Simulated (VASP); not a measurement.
Zn2Si3N, 6 atoms in the cell. It takes space group R-3m (No. 166, trigonal). Conventional cell: a = 5.053 Å, b = 5.053 Å, c = 11.960 Å, α = 90.00°, β = 90.00°, γ = 120.00°. Within 3.8 Å of Zn (site symmetry 3m) lie 9 Si at 2.87 to 2.94 Å and 3 N at 2.96 Å and 4 Zn at 3.02 to 3.07 Å. Within 3.3 Å of Si (site symmetry 2/m) lie 2 N at 2.47 Å and 4 Si at 2.53 Å and 6 Zn at 2.87 to 2.94 Å. N (site symmetry -3m) has 6 Si at 2.47 Å and 6 Zn at 2.96 Å within 3.3 Å. The cell was generated, and may not be a known phase.

```yaml
Program: VASP 6.6.1
Task: relaxation of cell and atoms
Functional: PBE
Potentials_or_basis: VASP PAW PBE potentials, release 64 (Zn, Si, N)
Cutoff: 600 eV
k_mesh: 6 × 6 × 6
Occupations: gaussian, width 0.1 eV
Spin: no spin polarisation
Dipole_correction: no
Further_INCAR_settings: ALGO = Normal; EDIFF = 1e-07; IBRION = 2; EDIFFG = -0.04; NSW = 90; ISIF = 3
```

Potentials or basis: VASP PAW PBE potentials, release 64 (Zn, Si, N).

Command:

```sh
$ cat potpaw_PBE.64/Zn/POTCAR potpaw_PBE.64/Si/POTCAR potpaw_PBE.64/N/POTCAR > POTCAR
$ mpirun -np 1 vasp_std > vasp.out
```

Hardware: 1 thread of Intel(R) Xeon(R) 6975P-C (Granite Rapids) (shared host).

Question: How long does it take, and how much memory?

Answer: Run time: 6.9 min on 1 thread of Intel(R) Xeon(R) 6975P-C (Granite Rapids), on a shared host, peak memory 0.3 GiB. Counts: scf iterations 149, k points 32, ion steps 13.
